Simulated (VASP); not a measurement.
GaAs: single point with PBE+D3(BJ)

Crystal: GaAs.

```
Ga As
1.0
     0.00000    2.87509    2.87509
     2.87509    0.00000    2.87509
     2.87509    2.87509    0.00000
Ga As
1 1
Cartesian
  0.0000 0.0000 0.0000
  4.3126 4.3126 4.3126
```

```
Program                : VASP 6.6.1
Task                   : single point
Functional             : PBE
Dispersion             : D3(BJ)
Potentials or basis    : VASP PAW PBE potentials, release 64 (Ga_d, As)
Cutoff                 : 500 eV
k mesh                 : 6 × 6 × 6
Occupations            : gaussian, width 0.1 eV
Spin                   : no spin polarisation
Dipole correction      : no
Further INCAR settings : ALGO = Normal; EDIFF = 1e-06; NBANDS = 16
```

The pressure is -2.3 GPa and the band gap on the k mesh is 0.14 eV. The dispersion energy per atom is -0.307 eV.

Levels at points of the mesh, in eV from the valence-band top:
```csv
k point,band 6,band 7,band 8,band 9,band 10,band 11,band 12,band 13
"(0.00, 0.00, 0.00)",-12.37,0.00,0.00,0.00,0.14,3.71,3.71,3.71
"(0.50, 0.00, 0.00)",-10.76,-6.38,-1.07,-1.07,0.86,4.61,4.61,7.69
"(0.50, 0.50, 0.00)",-10.08,-6.59,-2.51,-2.51,1.55,1.67,9.76,9.76
```

Wall time 13 s on 1 thread of Intel Xeon 8481C, on a shared host, peak memory 0.18 GiB.

Caveat: semilocal functionals underestimate gaps, and a narrow one can read as zero.
